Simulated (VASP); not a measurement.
# TaS2 in VASP: a series of runs

The runs below take TaS2 through single point, with PBE+D3(BJ).

All numbers are computed with VASP 6.6.1; they aren't measurements. Logs are shortened: lines on timing, memory, paths and dates and some standing lists are left out, and cuts for length are marked.

### Step 1. The cell of the first run

The cell holds a slab with vacuum, 3 atoms: a = 3.344 Å, b = 3.344 Å, c = 32.000 Å, α = 90.00°, β = 90.00°, γ = 120.00°.

### Step 2. Single point, PBE+D3(BJ)

Input file INCAR:

```
SYSTEM = TaS2
PREC = Accurate
ENCUT = 400
EDIFF = 1E-6
ISMEAR = 0
SIGMA = 0.1
LREAL = .False.
LASPH = .True.
NELM = 120
ALGO = Normal
ISIF = 2
LWAVE = .False.
LCHARG = .False.
LDIPOL = .True.
IDIPOL = 3
DIPOL = 0.5 0.5 0.500
GGA = PE
IVDW = 12
NBANDS = 18
GGA_COMPAT = .False.
NELMDL = -8
```

Input file KPOINTS:

```
Automatic mesh
0
Gamma
  15 15 1
  0 0 0
```

Input file POSCAR:

```
TaS2
1.0
    3.3440000000      0.0000000000      0.0000000000
   -1.6720000000      2.8959889503      0.0000000000
    0.0000000000      0.0000000000     32.0000000000
Ta S
1 2
Direct
    0.0000000000      0.0000000000      0.5000000000
    0.3333333333      0.6666666667      0.5469375000
    0.6666666667      0.3333333333      0.4530625000
```

Potentials or basis: VASP PAW PBE potentials, release 64 (Ta_pv, S).

Launch:

```console
$ cat potpaw_PBE.64/Ta_pv/POTCAR potpaw_PBE.64/S/POTCAR > POTCAR
$ mpirun -np 1 vasp_std > vasp.out
```

OUTCAR:

```text
SYSTEM = TaS2
   PREC = Accurate
   ENCUT = 400
   EDIFF = 1E-6
   ISMEAR = 0
   LREAL = .False.
   LASPH = .True.
   NELM = 120
   ISIF = 2
   GGA = PE
   IVDW = 12
   NELMDL = -8
 IVDW          = 12

 ion  position               nearest neighbor table
   1  0.000  0.000  0.500-   2 2.45   3 2.45   3 2.45   2 2.45   3 2.45   2 2.45
   2  0.333  0.667  0.547-   1 2.45   1 2.45   1 2.45
   3  0.667  0.333  0.453-   1 2.45   1 2.45   1 2.45

  LATTYP: Found a hexagonal cell.
 ALAT       =     3.3440000000
 C/A-ratio  =     9.5693779904

  Lattice vectors:

 A1 = (   3.3440000000,   0.0000000000,   0.0000000000)
 A2 = (  -1.6720000000,   2.8959889503,   0.0000000000)
 A3 = (   0.0000000000,   0.0000000000,  32.0000000000)

Analysis of symmetry for initial positions (statically):
=====================================================================
 Subroutine PRICEL returns:
 Original cell was already a primitive cell.

 Routine SETGRP: Setting up the symmetry group for a
 hexagonal supercell.

 Subroutine GETGRP returns: Found 12 space group operations
 (whereof 12 operations were pure point group operations)
 out of a pool of 24 trial point group operations.

The static configuration has the point symmetry D_3d.

Analysis of symmetry for dynamics (positions and initial velocities):
=====================================================================
 Subroutine PRICEL returns:
 Original cell was already a primitive cell.

 Routine SETGRP: Setting up the symmetry group for a
 hexagonal supercell.

 Subroutine GETGRP returns: Found 12 space group operations
 (whereof 12 operations were pure point group operations)
 out of a pool of 24 trial point group operations.

The dynamic configuration has the point symmetry D_3d.

 Subroutine INISYM returns: Found 12 space group operations
 (whereof 12 operations are pure point group operations),
 and found     1 'primitive' translations

----------------------------------------------------------------------------------------

                                     Primitive cell

  volume of cell :     309.8940

  direct lattice vectors                    reciprocal lattice vectors
     3.344000000  0.000000000  0.000000000     0.299043062  0.172652592  0.000000000
    -1.672000000  2.895988950  0.000000000     0.000000000  0.345305185  0.000000000
     0.000000000  0.000000000 32.000000000     0.000000000  0.000000000  0.031250000

  length of vectors
     3.344000000  3.344000000 32.000000000     0.345305185  0.345305185  0.031250000

  position of ions in fractional coordinates (direct lattice)
     0.000000000  0.000000000  0.500000000
     0.333333333  0.666666667  0.546937500
     0.666666667  0.333333333  0.453062500

  ion indices of the primitive-cell ions
   primitive index   ion index
                 1           1
                 2           2
                 3           3

----------------------------------------------------------------------------------------

 KPOINTS: Automatic mesh

Automatic generation of k-mesh.
 Grid dimensions read from file:
 generate k-points for:   15   15    1

 Generating k-lattice:

  Cartesian coordinates                     Fractional coordinates (reciprocal lattice)
     0.019936204  0.011510173  0.000000000     0.066666667  0.000000000  0.000000000
     0.000000000  0.023020346  0.000000000     0.000000000  0.066666667  0.000000000
     0.000000000  0.000000000  0.031250000     0.000000000  0.000000000  1.000000000

  Length of vectors
     0.023020346  0.023020346  0.031250000

  Shift w.r.t. Gamma in fractional coordinates (k-lattice)
     0.000000000  0.000000000  0.000000000

 Subroutine IBZKPT returns following result:
 ===========================================

 Found     27 irreducible k-points:

 Following reciprocal coordinates:
            Coordinates               Weight
  0.000000  0.000000  0.000000      1.000000
  0.066667  0.000000  0.000000      6.000000
  0.133333  0.000000  0.000000      6.000000
  0.200000  0.000000  0.000000      6.000000
  0.266667  0.000000  0.000000      6.000000
  0.333333  0.000000  0.000000      6.000000
[... 16 lines left out ...]
  0.333333  0.200000  0.000000     12.000000
  0.400000  0.200000  0.000000      6.000000
 [... further k-points ...]
   k-points           NKPTS =     27   k-points in BZ     NKDIM =     27   number of bands    NBANDS=     18
   number of dos      NEDOS =    301   number of ions     NIONS =      3
   total plane-waves  NPLWV = 120960
   dimension x,y,z NGX =    24 NGY =   24 NGZ =  210
   dimension x,y,z NGXF=    48 NGYF=   48 NGZF=  420
   ions per type =               1   2
   NGX,Y,Z   is equivalent  to a cutoff of  11.93, 11.93, 10.91 a.u.
   NGXF,Y,Z  is equivalent  to a cutoff of  23.86, 23.86, 21.82 a.u.
 SYSTEM =  TaS2
   PREC   = accura    normal or accurate (medium, high low for compatibility)
   ISTART =      0    job   : 0-new  1-cont  2-samecut
   ICHARG =      2    charge: 1-file 2-atom 10-const
   ISPIN  =      1    spin polarized calculation?
   LNONCOLLINEAR =      F non collinear calculations
   LSORBIT =      F    spin-orbit coupling
   LASPH  =      T    aspherical Exc in radial PAW
   ENCUT  =  400.0 eV  29.40 Ry    5.42 a.u.   5.45  5.45 52.18*2*pi/ulx,y,z
   NELM   =    120;   NELMIN=  2; NELMDL= -8     # of ELM steps
   EDIFF  = 0.1E-05   stopping-criterion for ELM
   LREAL  =      F    real-space projection
   EDIFFG = 0.1E-04   stopping-criterion for IOM
   NSW    =      0    number of steps for IOM
   IBRION =     -1    ionic relax: 0-MD 1-quasi-New 2-CG
   NFREE  =      0    steps in history (QN), initial steepest desc. (CG)
   ISIF   =      2    stress and relaxation
   ISYM   =      2    0-nonsym 1-usesym 2-fastsym
   POTIM  = 0.5000    time-step for ionic-motion
   TEBEG  =    0.0;   TEEND  =   0.0 temperature during run
   PSTRESS=    0.0 pullay stress
   NELECT =      23.0000    total number of electrons
   NUPDOWN=      -1.0000    fix difference up-down
   EMIN   =  10.00;   EMAX   =-10.00  energy-range for DOS
   EFERMI =   0.00;   METHOD = LEGACY
   ISMEAR =     0;   SIGMA  =   0.10  broadening in eV -4-tet -1-fermi 0-gaus
   EFERMI_NEDOS =   21; number of points for ismear=-14 and -15
   IALGO  =     38    algorithm
   IMIX   =      4    mixing-type and parameters
     AMIX     =   0.40;   BMIX     =  1.00
     AMIX_MAG =   1.60;   BMIX_MAG =  1.00
  volume/ion in A,a.u.               =     103.30       697.09
  Fermi-wavevector in a.u.,A,eV,Ry     =   0.687986  1.300105  6.439978  0.473325
  Thomas-Fermi vector in A             =   1.768658
   LORBIT       =      0    0 simple, 1 ext, 2 COOP (PROOUT), +10 PAW based schemes
   GGA     = PE    functional components
   LHFCALC =     F    Hartree Fock is set to
   AEXX    =    0.0000 exact exchange contribution
   IVDW    =    12    specifies the selected vdW correction
   LEPSILON=     F    determine dielectric tensor
   LRPA    =     F    only Hartree local field effects (RPA)
 non-spin polarized calculation
 Gauss-broadening in eV      SIGMA  =   0.10
  energy-cutoff  :      400.00
  volume of cell :      309.89
 maximum number of plane-waves:      5757
 NGX is ok and might be reduce to    24
   NGX = 11   NGY = 11   NGZ =105

 number of electron      22.9999997 magnetization

 dipolmoment           0.000000      0.000000     -0.000000 electrons x Angstroem

 Free energy of the ion-electron system (eV)
  ---------------------------------------------------
  ext. energy  EPLUGINS =         0.00000000
  ---------------------------------------------------
  free energy    TOTEN  =       -23.11214278 eV

  energy without entropy =      -23.10443166  energy(sigma->0) =      -23.10828722

 E-fermi :  -3.0614     XC(G=0):  -2.2862

 val. band max:       -3.1303529056   @ k =   0.3333   0.1333   0.0000
 cond. band min:      -3.0341626272   @ k =   0.1333   0.0000   0.0000
 fundamental gap:      0.0961902783
 Fermi energy:        -3.0613932722

 k-point     1 :       0.0000    0.0000    0.0000
  band No.  band energies     occupation
      1     -38.3667      2.00000
      2     -38.3410      2.00000
      3     -38.3410      2.00000
      4     -17.9477      2.00000
      5     -16.3524      2.00000
      6      -9.3961      2.00000
[... 10 lines left out ...]
     17       1.3723      0.00000
     18       1.5603      0.00000

 k-point     2 :       0.0667    0.0000    0.0000
  band No.  band energies     occupation
      1     -38.3642      2.00000
      2     -38.3542      2.00000
      3     -38.3440      2.00000
      4     -17.8784      2.00000
      5     -16.3463      2.00000
      6      -9.3154      2.00000
[... 10 lines left out ...]
     17       1.5077      0.00000
     18       1.6715      0.00000

 k-point     3 :       0.1333    0.0000    0.0000
  band No.  band energies     occupation
      1     -38.3915      2.00000
      2     -38.3570      2.00000
      3     -38.3525      2.00000
      4     -17.6779      2.00000
      5     -16.3287      2.00000
      6      -9.0836      2.00000
[... 10 lines left out ...]
     17       1.8368      0.00000
     18       1.9702      0.00000

 k-point     4 :       0.2000    0.0000    0.0000
  band No.  band energies     occupation
      1     -38.4458      2.00000
      2     -38.3650      2.00000
      3     -38.3465      2.00000
      4     -17.3693      2.00000
      5     -16.2994      2.00000
      6      -8.7532      2.00000
[... 10 lines left out ...]
     17       2.2704      0.00000
     18       2.4156      0.00000

 k-point     5 :       0.2667    0.0000    0.0000
  band No.  band energies     occupation
      1     -38.5074      2.00000
      2     -38.3793      2.00000
      3     -38.3344      2.00000
      4     -16.9995      2.00000
      5     -16.2497      2.00000
      6      -8.6169      2.00000
[... 10 lines left out ...]
     17       2.7874      0.00000
     18       2.9560      0.00000

 k-point     6 :       0.3333    0.0000    0.0000
  band No.  band energies     occupation
      1     -38.5656      2.00000
      2     -38.3930      2.00000
      3     -38.3228      2.00000
      4     -16.6668      2.00000
      5     -16.1358      2.00000
      6      -8.9700      2.00000
[... 10 lines left out ...]
     17       2.8203      0.00000
     18       3.3222      0.00000

 k-point     7 :       0.4000    0.0000    0.0000
  band No.  band energies     occupation
      1     -38.6106      2.00000
      2     -38.4036      2.00000
      3     -38.3136      2.00000
      4     -16.4984      2.00000
      5     -15.9083      2.00000
      6      -9.5432      2.00000
[... 10 lines left out ...]
     17       2.4389      0.00000
     18       2.6653      0.00000

 k-point     8 :       0.4667    0.0000    0.0000
  band No.  band energies     occupation
      1     -38.6350      2.00000
      2     -38.4094      2.00000
      3     -38.3087      2.00000
      4     -16.4500      2.00000
      5     -15.7139      2.00000
      6      -9.9158      2.00000
[... 10 lines left out ...]
     17       2.0242      0.00000
     18       3.1739      0.00000
[... 229 lines left out ...]
     17       3.0136      0.00000
     18       3.4822      0.00000

 k-point    20 :       0.4000    0.1333    0.0000
  band No.  band energies     occupation
      1     -38.6193      2.00000
      2     -38.4406      2.00000
      3     -38.3064      2.00000
      4     -16.3219      2.00000
      5     -15.7536      2.00000
      6      -9.6599      2.00000
[... 10 lines left out ...]
     17       2.8899      0.00000
     18       3.5499      0.00000

 k-point    21 :       0.2000    0.2000    0.0000
  band No.  band energies     occupation
      1     -38.5525      2.00000
      2     -38.4243      2.00000
      3     -38.3199      2.00000
      4     -16.4956      2.00000
      5     -16.2042      2.00000
      6      -8.4569      2.00000
[... 10 lines left out ...]
     17       3.4733      0.00000
     18       3.7950      0.00000

 k-point    22 :       0.2667    0.2000    0.0000
  band No.  band energies     occupation
      1     -38.5797      2.00000
      2     -38.4498      2.00000
      3     -38.3114      2.00000
      4     -16.2430      2.00000
      5     -16.0908      2.00000
      6      -8.9192      2.00000
[... 10 lines left out ...]
     17       3.5488      0.00000
     18       4.1059      0.00000

 k-point    23 :       0.3333    0.2000    0.0000
  band No.  band energies     occupation
      1     -38.5968      2.00000
      2     -38.4685      2.00000
      3     -38.3056      2.00000
      4     -16.1930      2.00000
      5     -15.8694      2.00000
      6      -9.2663      2.00000
[... 10 lines left out ...]
     17       3.4758      0.00000
     18       3.9117      0.00000

 k-point    24 :       0.4000    0.2000    0.0000
  band No.  band energies     occupation
      1     -38.6025      2.00000
      2     -38.4754      2.00000
      3     -38.3036      2.00000
      4     -16.1829      2.00000
      5     -15.7780      2.00000
      6      -9.3955      2.00000
[... 10 lines left out ...]
     17       3.6624      0.00000
     18       3.6700      0.00000

 [... further k-points ...]

------------------------ aborting loop because EDIFF is reached ----------------------------------------

 vacuum level on the upper side and lower side of the slab       (xc-potential included)        -0.006        -0.006

 Edisp (eV)   -0.86261

 E8    (eV) :    -0.3941

  FORCE on cell =-STRESS in cart. coord.  units (eV):
  Direction    XX          YY          ZZ          XY          YZ          ZX
  --------------------------------------------------------------------------------------
  -------------------------------------------------------------------------------------
  Total       0.94139     0.94139     1.99784     0.00000    -0.00000     0.00000
  in kB       4.86707     4.86707    10.32900     0.00000    -0.00000     0.00000
  external pressure =        6.69 kB  Pullay stress =        0.00 kB

 VOLUME and BASIS-vectors are now :
 -----------------------------------------------------------------------------
  energy-cutoff  :      400.00
  volume of cell :      309.89
      direct lattice vectors                 reciprocal lattice vectors
     3.344000000  0.000000000  0.000000000     0.299043062  0.172652592  0.000000000
    -1.672000000  2.895988950  0.000000000     0.000000000  0.345305185  0.000000000
     0.000000000  0.000000000 32.000000000     0.000000000  0.000000000  0.031250000

 POSITION                                       TOTAL-FORCE (eV/Angst)
 -----------------------------------------------------------------------------------
      0.00000      0.00000     16.00000        -0.000000     -0.000000      0.000000
     -0.00000      1.93066     17.50200         0.000000      0.000000      0.674346
      1.67200      0.96533     14.49800        -0.000000     -0.000000     -0.674346
 -----------------------------------------------------------------------------------
    total drift:                                0.000000      0.000000      0.000000

  FREE ENERGIE OF THE ION-ELECTRON SYSTEM (eV)
  ---------------------------------------------------
  free  energy   TOTEN  =       -23.9747479942 eV

  energy  without entropy=      -23.9670368694  energy(sigma->0) =      -23.97089243

 vacuum level on the upper side and lower side of the slab         1.962         1.962
```

It took 3.3 min on 1 thread of Intel Xeon 8481C, shared host; peak memory 0.4 GiB.

What came out:

```yaml
Free_energy: -23.9747 eV
Largest_force: 0.674 eV/Å
Band_gap_on_the_k_mesh: zero (an odd number of electrons rules out a gap without spin polarisation)
Dispersion_energy_per_atom: -0.288 eV
```

Forces in eV/Å, atoms in the order of the input:
```
Ta   0.000  0.000  0.000
S    0.000  0.000  0.674
S    0.000  0.000 -0.674
```

Caveat: spin-orbit coupling is left out, which moves the levels of the heavy elements; an odd number of electrons without spin polarisation forces a metal; a magnetic or distorted state may lie lower.

### Step 3. Single point, PBE+D3(BJ)

This run uses another cell than the first one.

Input file INCAR:

```
SYSTEM = TaS2
PREC = Accurate ; ENCUT = 400
EDIFF = 1E-6 ; ISMEAR = 0
SIGMA = 0.1 ; LREAL = .False.
LASPH = .True. ; NELM = 120
ALGO = Normal ; ISIF = 2
LWAVE = .False. ; LCHARG = .True.
LDIPOL = .True. ; IDIPOL = 3
DIPOL = 0.5 0.5 0.500 ; GGA = PE
IVDW = 12 ; LELF = .True.
LVHAR = .True. ; LVACPOTAV = .True.
NBANDS = 18 ; GGA_COMPAT = .False.
NELMDL = -8
```

KPOINTS is that of step 2.

Input file POSCAR:

```
TaS2
1.0
    3.2770000000      0.0000000000      0.0000000000
   -1.6385000000      2.8379652482      0.0000000000
    0.0000000000      0.0000000000     32.0000000000
Ta S
1 2
Direct
    0.0000000000      0.0000000000      0.5000000000
    0.3333333333      0.6666666667      0.5507031250
    0.6666666667      0.3333333333      0.4492968750
```

Potentials or basis: VASP PAW PBE potentials, release 64 (Ta_pv, S).

Launch:

```console
$ cat potpaw_PBE.64/Ta_pv/POTCAR potpaw_PBE.64/S/POTCAR > POTCAR
$ mpirun -np 1 vasp_std > vasp.out
```

Run time: 2.3 min. Hardware: 1 thread of Intel Xeon 8481C, shared host; peak memory 0.39 GiB.

Results (log left out):

```
Free energy                : -23.9259 eV
Largest force              : 0.823 eV/Å
Band gap on the k mesh     : zero (an odd number of electrons rules out a gap without spin polarisation)
Dispersion energy per atom : -0.293 eV
```

Forces on the atoms (eV/Å):
```
Ta   0.000  0.000  0.000
S    0.000  0.000 -0.823
S    0.000  0.000  0.823
```

Levels at points of the mesh, in eV from the Fermi level:
```csv
k point,band 9,band 10,band 11,band 12,band 13,band 14
"(0.00, 0.00, 0.00)",-2.74,-0.25,-0.25,0.07,0.47,0.47
```

Caveat: spin-orbit coupling is left out, which moves the levels of the heavy elements; an odd number of electrons without spin polarisation forces a metal; a magnetic or distorted state may lie lower.

The gap in the log of VASP goes by the Fermi energy; the results here count the filled bands.